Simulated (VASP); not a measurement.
The system is Co.

```xyz
2
Lattice="2.4271 0.0000 0.0000 -1.2136 2.1020 0.0000 0.0000 0.0000 3.9126" Properties=species:S:1:pos:R:3 pbc="T T T"
Co    0.0000    1.4013    0.9782
Co    1.2136    0.7007    2.9345
```

Base run:

| Item | Value |
| --- | --- |
| Program | VASP 6.6.1 |
| Functional | r2SCAN |
| Potentials or basis | VASP PAW PBE potentials, release 64 (Co) |
| Cutoff | 520 eV |
| k mesh | 15 × 15 × 8 |
| Occupations | gaussian, width 0.3 eV |
| Spin | no spin polarisation |

Its results: band gap on the k mesh zero (bands 9 and 10 overlap by 1.69 eV); pressure 0.5 GPa.

Question: The run is repeated on the same cell with these changes: occupations from gaussian, width 0.3 eV to gaussian, width 0.1 eV. What comes out?

Answer: Band gap on the k mesh zero (bands 9 and 10 overlap by 1.69 eV); pressure -0.7 GPa.

Caveats: the PAW data sets were made with another functional, which shifts forces and pressure a little; the run has no spin polarisation; so wide a smearing shifts energies and pressures (at least some runs).

Cost: of two timed runs behind this (r2SCAN single point; inputs of 2 atoms), the shorter took 2.5 min of wall time and the longer 2.6 min, on one MPI rank of Intel Xeon Platinum 8259CL (Skylake/Cascade Lake). Launch command: `mpirun -np 1 vasp_std > vasp.out`. The hosts were shared with other jobs, which can slow a run.
